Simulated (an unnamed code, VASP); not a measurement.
**Rh in VASP and in the unnamed code**

```
Rh
1.0
     0.00000    1.99998    1.99998
     1.99998    0.00000    1.99998
     1.99998    1.99998    0.00000
Rh
1
Direct
  0.00000 0.00000 0.00000
```

Alike in both runs: functional PBE; k mesh 17 × 17 × 17; occupations fermi-dirac, width 1 eV; no spin polarisation.

The unnamed code relaxed the structure, and its values are those at the end. VASP's run is a single point on that final structure, the one shown.

|  | VASP | unnamed code |
| --- | --- | --- |
| version | VASP 6.6.1 | unnamed code |
| potentials or method | VASP PAW PBE potentials, release 64 (Rh_pv) | plane-wave PAW DFT |
| plane-wave cutoff (eV) | 500 | 420 |
| valence electrons in the cell | 15 | 17 |

VASP gave:

- pressure (GPa): 0.1

Question: Which values does the unnamed code return?

Answer: Pressure (GPa): 0.0.

The functional is the same, so the differences come from potentials, cutoffs and numerics. VASP's potentials hold 15 valence electrons a cell and the unnamed code's 17, so a difference there can come from the potentials and not from the codes.

Run times:

- unnamed code: 4.2 s of wall time on 2 threads of an AMD EPYC 7R13 (Zen 3), started by `dft run input.yaml --threads 2 --pin off --max-ram 30146MiB --backend cpu --events-out ev --progress --plain --runs-dir out`.

Each time is that of a single run on a shared host, so it is rough. The unnamed code's time covers its whole relaxation, of 7 steps. The unnamed code was a development build.
